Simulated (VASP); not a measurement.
Input of a VASP 6.6.1 run:

File INCAR:

```
SYSTEM = La
ALGO = Normal ; EDIFF = 1E-7
ENCUT = 520 ; GGA = PE
ISIF = 2 ; ISMEAR = -1
LASPH = .TRUE. ; LCHARG = .FALSE.
LREAL = .FALSE. ; LWAVE = .FALSE.
NBANDS = 30 ; NELM = 100
PREC = Accurate ; SIGMA = 0.1
```

Contents of KPOINTS:

```
k-points
0
G
  13 13 4
  0 0 0
```

The input POSCAR:

```
La
1.0
    3.8223445319      0.0000000000      0.0000000000
   -1.9111722659      3.3102474667      0.0000000000
    0.0000000000      0.0000000000     12.2720998718
La
4
Direct
    0.0000000000      1.0000000000      1.0000000000
    0.0000000000      1.0000000000      0.5000000000
    0.3333333333      0.6666666667      0.7500000000
    0.6666666667      0.3333333333      0.2500000000
```

Potentials or basis: VASP PAW PBE potentials, release 64 (La).

The run is started by

```sh
$ cat potpaw_PBE.64/La/POTCAR > POTCAR
$ mpirun -np 1 vasp_std > vasp.out
```

Q: Estimate the pressure.

A: -0.9 GPa.

Q: What does it give for the band gap on the k mesh?

A: Zero (bands 22 and 23 overlap by 1.04 eV).

Caveat: spin-orbit coupling is left out, which moves the levels of the heavy elements.

Timing: the PBE single point behind this (4 atoms in its input) took 4.8 min (wall time) on one MPI rank of Intel Xeon Platinum 8488C (Sapphire Rapids). The host was shared, so the time is rough.
